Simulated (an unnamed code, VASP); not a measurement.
# Ta: VASP beside the unnamed code

INCAR

```
PREC = Accurate ; ENCUT = 520
EDIFF = 1E-6 ; ISMEAR = 0
SIGMA = 0.15 ; LREAL = False
LASPH = True ; NELM = 80
ALGO = Fast ; ISIF = 2
LWAVE = False ; LCHARG = True
GGA = PS ; LELF = True
LVHAR = True ; NBANDS = 12
```

File KPOINTS:

```
regular mesh
0
Gamma
  20 20 20
```

POSCAR

```
Ta
1.0
   -1.6925620000      1.6925620000      1.6512800000
    1.6925620000     -1.6925620000      1.6512800000
    1.6099980000      1.6099980000     -1.6512800000
Ta
1
Direct
    0.0000000000      0.0000000000      0.0000000000
```

Input for the unnamed code:

```yaml
crystal:
  lattice:
    - [-1.692562, 1.692562, 1.65128]
    - [1.692562, -1.692562, 1.65128]
    - [1.609998, 1.609998, -1.65128]
  atoms:
    - { symbol: Ta, position: [0.0, 0.0, 0.0] }
basis:
  ecutwfc: 420
kpoints:
  mp_grid: { grid: [20, 20, 20] }
hamiltonian:
  xc: pbesol
scf:
  occupations: { method: gaussian, width: 0.15 }
output:
  forces: true
  stress: true
  eigenvalues: true
```

Change from the starting cell: strain -0.0500 x Voigt [0, 0, 0, 0, 0, 1], atoms carried along.

Alike in both runs: task single point; functional PBEsol; k mesh 20 × 20 × 20; occupations gaussian, width 0.15 eV; no spin polarisation.

|  | VASP | unnamed code |
| --- | --- | --- |
| version | VASP 6.6.1 | unnamed code |
| potentials or method | VASP PAW PBE potentials, release 64 (Ta_pv) | scalar-relativistic, plane waves, PAW |
| plane-wave cutoff (eV) | 520 | 420 |
| valence electrons in the cell | 11 | 13 |

```tsv
	VASP	unnamed code	unnamed code less VASP
gap on the k mesh at the Fermi level (eV)	none	none	-
pressure (GPa)	-3.4	-3.5	-0.13
traceless stress, the component that is largest in VASP (GPa)	3.63	3.62	-0.012
```

VASP's potentials were made for PBE, not for PBEsol. A gap of «none» marks a metal or a gap that the smearing closes. With one functional, cell and mesh, what is left measures potentials, basis and numerics. VASP's potentials hold 11 valence electrons a cell and the unnamed code's 13, so a difference there can come from the potentials and not from the codes.

Spin-orbit coupling is off throughout.

Cost of the runs:

- unnamed code: 26 s of wall time on 1 thread of an Intel Xeon at 2.5 GHz (Skylake/Cascade Lake), started by `dft run input.yaml --threads 1 --pin off --max-ram 2560MiB --backend cpu --events-out ev --progress --plain --runs-dir out`.

Each run was timed once on a shared host, so it is rough. A time includes anything else that the run computed. The unnamed code was a development build.
